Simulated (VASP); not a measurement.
# La8Ga7O24 (a cell with a defect) in VASP: single point with PBEsol

Aim: the single point of La8Ga7O24 (a cell with a defect) with PBEsol.

Everything below comes from runs of VASP 6.6.1. Logs are shortened: lines on timing, memory, paths and dates and some standing lists are left out, and cuts for length are marked.

### 1 The cell of the first run

The cell holds a defect, 39 atoms: a = 7.729 Å, b = 7.729 Å, c = 7.729 Å, α = 90.00°, β = 90.00°, γ = 90.00°.

### 2 Single point, PBEsol

File INCAR:

```
SYSTEM = La8Ga7O24
PREC = Accurate
ENCUT = 520
EDIFF = 1E-6
ISMEAR = -1
SIGMA = 0.05
LREAL = Auto
LASPH = .True.
NELM = 60
ALGO = Normal
ISIF = 2
LWAVE = .False.
LCHARG = .False.
GGA = PS
NELECT = 322.0
ISYM = 0
NBANDS = 186
```

File KPOINTS:

```
Automatic mesh
0
Gamma
  1 1 1
  0.25 0.25 0.25
```

File POSCAR:

```
La8Ga7O24
1.0
    7.7293080000      0.0000000000      0.0000000000
    0.0000000000      7.7293080000      0.0000000000
    0.0000000000      0.0000000000      7.7293080000
La Ga O
8 7 24
Direct
    0.0176640000      0.9936430000      0.0028860000
    0.0016810000      0.0260620000      0.4882960000
    0.0238800000      0.4846940000      0.0089750000
    0.9867960000      0.5063110000      0.4987110000
    0.5129390000      0.9944350000      0.0012690000
    0.4760170000      0.0159970000      0.4909760000
    0.4981880000      0.4746770000      0.0116070000
    0.4821840000      0.5070700000      0.4970090000
    0.2499350000      0.2503810000      0.7499790000
    0.2498770000      0.7503480000      0.2499590000
    0.2498990000      0.7503430000      0.7499520000
    0.7499210000      0.2503490000      0.2499410000
    0.7499210000      0.2503500000      0.7499840000
    0.7499190000      0.7503700000      0.2499520000
    0.7498870000      0.7503910000      0.7499880000
    0.2253730000      0.2286510000      0.9922270000
    0.2744410000      0.2720290000      0.5077060000
    0.2871000000      0.7834140000      0.9989600000
    0.2126430000      0.7173080000      0.5009550000
    0.7792770000      0.2908000000      0.9981360000
    0.7205800000      0.2099740000      0.5018030000
    0.6985700000      0.7180430000      0.9997560000
    0.8011100000      0.7827570000      0.5001810000
    0.9906300000      0.2749130000      0.2809450000
    0.9988220000      0.2765960000      0.7151760000
    0.9980580000      0.7273960000      0.2066870000
    0.0002090000      0.7234170000      0.7982670000
    0.5091900000      0.2258600000      0.2189890000
    0.5010190000      0.2241550000      0.7847480000
    0.5017390000      0.7733100000      0.2932290000
    0.4995800000      0.7773270000      0.7016700000
    0.2285520000      0.9916150000      0.2772220000
    0.2232230000      0.9984760000      0.7172090000
    0.2713430000      0.5091090000      0.2226480000
    0.2766370000      0.5022530000      0.7826920000
    0.7742490000      0.9986790000      0.2101680000
    0.7772930000      0.0008240000      0.7941940000
    0.7255480000      0.5020640000      0.2897460000
    0.7225470000      0.4999150000      0.7058180000
```

Potentials or basis: VASP PAW PBE potentials, release 64 (La, Ga_d, O).

Started as:

```
$ cat potpaw_PBE.64/La/POTCAR potpaw_PBE.64/Ga_d/POTCAR potpaw_PBE.64/O/POTCAR > POTCAR
$ mpirun -np 1 vasp_std > vasp.out
```

OUTCAR:

```text
SYSTEM = La8Ga7O24
   PREC = Accurate
   ENCUT = 520
   EDIFF = 1E-6
   ISMEAR = -1
   LREAL = Auto
   LASPH = .True.
   NELM = 60
   ISIF = 2
   GGA = PS
   NELECT = 322.0
   ISYM = 0

 ion  position               nearest neighbor table
   1  0.018  0.994  0.003-  16 2.43  37 2.46  36 2.47  26 2.60  27 2.62  18 2.64  32 2.67  33 2.72
                            10 3.23  11 3.25
   2  0.002  0.026  0.488-  32 2.41  23 2.44  33 2.47  24 2.51  21 2.60  25 2.61  36 2.79  12 3.19
                             9 3.28  13 3.30   6 3.67
   3  0.024  0.485  0.009-  20 2.41  26 2.43  27 2.47  16 2.52  34 2.53  35 2.63  24 2.67  25 2.79
                             9 3.22  10 3.28   7 3.67
   4  0.987  0.506  0.499-  19 2.39  25 2.44  24 2.46  23 2.57  38 2.59  39 2.60  14 3.26  15 3.27
[... 19 lines left out ...]
  14  0.750  0.750  0.250-  36 1.95  38 1.95  26 1.95  30 1.96  22 1.99  23 1.99   4 3.26   5 3.26

  15  0.750  0.750  0.750-  37 1.98  39 1.98  31 1.98  27 1.98  22 1.99  23 1.99   4 3.27   5 3.27

  16  0.225  0.229  0.992-   9 1.89   1 2.43   3 2.52
  17  0.274  0.272  0.508-   9 1.89   8 2.43   6 2.52
  18  0.287  0.783  0.999-  11 1.96  10 1.98   5 2.39   1 2.64
  19  0.213  0.717  0.501-  11 1.96  10 1.98   4 2.39   8 2.64
  20  0.779  0.291  0.998-  13 1.96  12 1.98   3 2.41   7 2.60
  21  0.721  0.210  0.502-  13 1.96  12 1.98   6 2.41   2 2.60
  22  0.699  0.718  1.000-  15 1.99  14 1.99   7 2.44   5 2.57
  23  0.801  0.783  0.500-  15 1.99  14 1.99   2 2.44   4 2.57
  24  0.991  0.275  0.281-  12 1.89   4 2.46   2 2.51   3 2.67
  25  0.999  0.277  0.715-  13 1.95   9 1.97   4 2.44   2 2.61   3 2.79
  26  0.998  0.727  0.207-  14 1.95  10 1.98   3 2.43   1 2.60
  27  0.000  0.723  0.798-  11 1.98  15 1.98   3 2.47   1 2.62
  28  0.509  0.226  0.219-  12 1.89   5 2.46   7 2.51   6 2.67
  29  0.501  0.224  0.785-  13 1.95   9 1.97   5 2.44   7 2.61   6 2.79
  30  0.502  0.773  0.293-  14 1.96  10 1.98   6 2.43   8 2.60
  31  0.500  0.777  0.702-  11 1.98  15 1.98   6 2.47   8 2.62
  32  0.229  0.992  0.277-  10 1.88   2 2.41   6 2.53   1 2.67
  33  0.223  0.998  0.717-  11 1.95   9 1.97   2 2.47   6 2.63   1 2.72
  34  0.271  0.509  0.223-  10 1.88   7 2.41   3 2.53   8 2.67
  35  0.277  0.502  0.783-  11 1.95   9 1.97   7 2.47   3 2.63   8 2.72
  36  0.774  0.999  0.210-  14 1.95  12 1.98   1 2.47   5 2.59   2 2.79
  37  0.777  0.001  0.794-  13 1.97  15 1.98   1 2.46   5 2.60
  38  0.726  0.502  0.290-  14 1.95  12 1.98   8 2.47   4 2.59   7 2.78
  39  0.723  0.500  0.706-  13 1.97  15 1.98   8 2.46   4 2.60

IMPORTANT INFORMATION: All symmetrisations will be switched off!
NOSYMM: (Re-)initialisation of all symmetry stuff for point group C_1.

----------------------------------------------------------------------------------------

                                     Primitive cell

  volume of cell :     461.7659

  direct lattice vectors                    reciprocal lattice vectors
     7.729308000  0.000000000  0.000000000     0.129377688  0.000000000  0.000000000
     0.000000000  7.729308000  0.000000000     0.000000000  0.129377688  0.000000000
[... 154 lines left out ...]
   EFERMI_NEDOS =   21; number of points for ismear=-14 and -15
   IALGO  =     38    algorithm
   IMIX   =      4    mixing-type and parameters
     AMIX     =   0.40;   BMIX     =  1.00
     AMIX_MAG =   1.60;   BMIX_MAG =  1.00
  volume/ion in A,a.u.               =      11.84        79.90
  Fermi-wavevector in a.u.,A,eV,Ry     =   1.451731  2.743374 28.674593  2.107523
  Thomas-Fermi vector in A             =   2.569194
   LORBIT       =      0    0 simple, 1 ext, 2 COOP (PROOUT), +10 PAW based schemes
   GGA     = PS    functional components
   LHFCALC =     F    Hartree Fock is set to
   AEXX    =    0.0000 exact exchange contribution
   IVDW    =     0    specifies the selected vdW correction
   LEPSILON=     F    determine dielectric tensor
   LRPA    =     F    only Hartree local field effects (RPA)
 non-spin polarized calculation
  energy-cutoff  :      520.00
  volume of cell :      461.77
 maximum number of plane-waves:     12452
 NGX is ok and might be reduce to    60
   NGX = 29   NGY = 29   NGZ = 29

 number of electron     322.0000023 magnetization

 Free energy of the ion-electron system (eV)
  ---------------------------------------------------
  ext. energy  EPLUGINS =         0.00000000
  ---------------------------------------------------
  free energy    TOTEN  =      -299.35886334 eV

  energy without entropy =     -299.12752503  energy(sigma->0) =     -299.24319419

 E-fermi :   6.2498     XC(G=0): -11.9485

 val. band max:        6.2168591075   @ k =  -0.2500  -0.2500   0.2500
 cond. band min:       6.2689562550   @ k =   0.2500  -0.2500   0.2500
 fundamental gap:      0.0520971475
 Fermi energy:         6.2497675361

 k-point     1 :       0.2500    0.2500    0.2500
  band No.  band energies     occupation
      1     -23.4784      2.00000
      2     -23.4491      2.00000
      3     -23.4099      2.00000
      4     -23.3879      2.00000
      5     -23.3735      2.00000
      6     -23.3479      2.00000
[... 693 lines left out ...]
    172      11.3778      0.00000
    173      11.3907      0.00000
 [bands above 173 left out]

------------------------ aborting loop because EDIFF is reached ----------------------------------------

  FORCE on cell =-STRESS in cart. coord.  units (eV):
  Direction    XX          YY          ZZ          XY          YZ          ZX
  --------------------------------------------------------------------------------------
  -------------------------------------------------------------------------------------
  Total       -5.1894243     -4.9947115     -6.0007330      2.3685319      0.6576979     -0.6567994
  in kB      -18.0056136    -17.3300233    -20.8205907      8.2180350      2.2819976     -2.2788802
  external PRESSURE =     -18.7187425 kB  Pullay stress =       0.0000000 kB

 VOLUME and BASIS-vectors are now :
 -----------------------------------------------------------------------------
  energy-cutoff  :      520.00
  volume of cell :      461.77
      direct lattice vectors                 reciprocal lattice vectors
     7.729308000  0.000000000  0.000000000     0.129377688  0.000000000  0.000000000
     0.000000000  7.729308000  0.000000000     0.000000000  0.129377688  0.000000000
     0.000000000  0.000000000  7.729308000     0.000000000  0.000000000  0.129377688

 POSITION                                       TOTAL-FORCE (eV/Angst)
 -----------------------------------------------------------------------------------
      0.13653      7.68017      0.02231         0.019034      0.069841      0.043503
      0.01299      0.20144      3.77419        -0.095707     -0.123531      0.049655
      0.18458      3.74635      0.06937         0.009713     -0.098173      0.142086
      7.62725      3.91343      3.85469         0.054376     -0.020711     -0.162987
      3.96466      7.68629      0.00981        -0.054458      0.020355      0.162569
      3.67928      0.12365      3.79490        -0.012001      0.098943     -0.142948
[... 31 lines left out ...]
      5.60798      3.88061      2.23954        -0.042974      0.037156      0.056618
      5.58479      3.86400      5.45548         0.019326      0.082097     -0.031385
 -----------------------------------------------------------------------------------
    total drift:                               -0.002341      0.011777      0.000278

  FREE ENERGIE OF THE ION-ELECTRON SYSTEM (eV)
  ---------------------------------------------------
  free  energy   TOTEN  =      -299.3588633374 eV

  energy  without entropy=     -299.1275250332  energy(sigma->0) =     -299.24319419
```

stdout:

```text
POSCAR found type information on POSCAR LaGaO
 POSCAR found :  3 types and      39 ions
 scaLAPACK will be used
 -----------------------------------------------------------------------------
|                                                                             |
|                                                                             |
|     You enforced a specific xc type in the INCAR file but a different       |
|     I HOPE YOU KNOW WHAT YOU ARE DOING!                                     |
|                                                                             |
 -----------------------------------------------------------------------------

 LDA part: xc-table for (Slater+PW92), standard interpolation
 POSCAR, INCAR and KPOINTS ok, starting setup
 FFT: planning ... GRIDC
 FFT: planning ... GRID_SOFT
 FFT: planning ... GRID
 WAVECAR not read
 entering main loop
 the old and the new charge density differ
 old charge density:   323.00000 new  322.00000
    0.240E+01
```

Wall time 17 min (1 thread of Intel Xeon Platinum 8488C (Sapphire Rapids), shared host); peak memory 0.62 GiB.

Results:

- Free energy: -299.3589 eV
- Largest force: 0.174 eV/Å

Forces on the atoms (eV/Å):
```
La   0.019  0.070  0.044
La  -0.096 -0.124  0.050
La   0.010 -0.098  0.142
La   0.054 -0.021 -0.163
La  -0.054  0.020  0.163
La  -0.012  0.099 -0.143
La   0.097  0.124 -0.050
La  -0.021 -0.071 -0.043
Ga  -0.001  0.000 -0.002
Ga   0.002  0.004  0.002
Ga   0.000  0.005 -0.001
Ga  -0.001  0.004  0.002
Ga   0.000  0.003 -0.001
Ga  -0.001  0.003  0.000
Ga   0.001  0.001  0.000
O   -0.123 -0.090  0.016
O    0.123  0.090 -0.016
O   -0.052  0.032 -0.074
O    0.051 -0.035  0.075
O   -0.005  0.034  0.015
O    0.003 -0.036 -0.015
O   -0.040 -0.021  0.016
O    0.045  0.019 -0.016
O    0.000 -0.030  0.023
O   -0.138 -0.003  0.035
O   -0.015  0.028 -0.018
O   -0.008 -0.041 -0.003
O   -0.002  0.030 -0.024
O    0.140 -0.001 -0.034
O    0.015 -0.027  0.020
O    0.011  0.037  0.002
O   -0.025  0.075 -0.015
O   -0.027  0.004 -0.024
O    0.023 -0.076  0.015
O    0.026 -0.006  0.025
O    0.044 -0.040 -0.056
O   -0.022 -0.081  0.028
O   -0.043  0.037  0.057
O    0.019  0.082 -0.031
```

Levels at points of the mesh, in eV from the Fermi level:
```
           k point  band 159  band 160  band 161  band 162  band 163  band 164
(0.25, 0.25, 0.25)     -0.11     -0.09     -0.04      0.03      0.11      4.84
```

Caveat: the k points lie up to 0.81 Å⁻¹ apart; the cell carries a net charge on a neutralising background, which shifts energy and pressure; the cell is charged against a uniform background, so pressure and absolute levels hang on convention; the PAW data sets were made with another functional, which shifts forces and pressure a little; spin-orbit coupling is left out, which moves the levels of the heavy elements.
